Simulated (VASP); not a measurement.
The system is Ge.

```
Ge
1.0
     0.00000    2.88598    2.88598
     2.88598    0.00000    2.88598
     2.88598    2.88598    0.00000
Ge
2
Direct
  0.50000 0.50000 0.50000
  0.75000 0.75000 0.75000
```

Base run:

* Program: VASP 6.6.1
* Functional: PBE
* Potentials or basis: VASP PAW PBE potentials, release 64 (Ge_d)
* Cutoff: 500 eV
* k mesh: 10 × 10 × 10
* Occupations: fermi-dirac, width 0.6 eV
* Spin: no spin polarisation

Its results: band gap on the k mesh zero (filled and empty bands touch); pressure 1.3 GPa.

The run is repeated on the same cell with these changes: occupations from fermi-dirac, width 0.6 eV to methfessel-paxton, width 0.01 eV. What comes out?

Band gap on the k mesh zero (filled and empty bands touch); pressure -0.5 GPa.

Caveats: semilocal functionals underestimate gaps, and a narrow one can read as zero; so wide a smearing shifts energies and pressures (at least some runs).

Timing: of two timed runs behind this (PBE single point; inputs of 2 atoms), the shorter needed 38 s of wall time and the longer 43 s, on one MPI rank of Intel Xeon 8481C. Launch command: `mpirun -np 1 vasp_std > vasp.out`. The hosts were shared, so the times are rough.
